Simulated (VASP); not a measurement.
GeSb, 4 atoms in the cell. The cell holds a slab with vacuum, 4 atoms: a = 4.046 Å, b = 4.046 Å, c = 19.834 Å, α = 90.00°, β = 90.00°, γ = 120.00°. 

- Program: VASP 6.6.1
- Task: single point
- Functional: PBE
- Dispersion: D3(BJ)
- Potentials or basis: VASP PAW PBE potentials, release 64 (Ge_d, Sb)
- Cutoff: 410 eV
- k mesh: 9 × 9 × 1
- Occupations: gaussian, width 0.1 eV
- Spin: no spin polarisation
- Dipole correction: yes
- Further INCAR settings: ALGO = Normal; EDIFF = 1e-06; NBANDS = 27; NELMDL = -8

Potentials or basis: VASP PAW PBE potentials, release 64 (Ge_d, Sb).

Launch:

```sh
$ cat potpaw_PBE.64/Ge_d/POTCAR potpaw_PBE.64/Sb/POTCAR > POTCAR
$ mpirun -np 1 vasp_std > vasp.out
```

Hardware: 1 thread of Intel(R) Xeon(R) Processor (Emerald Rapids), on a shared host.

Task: How long does it take, and how much memory?

Result: It took 2 min on 1 thread of Intel(R) Xeon(R) Processor (Emerald Rapids), on a shared host, peak memory 0.35 GiB. Counts: scf iterations 26, k points 12.
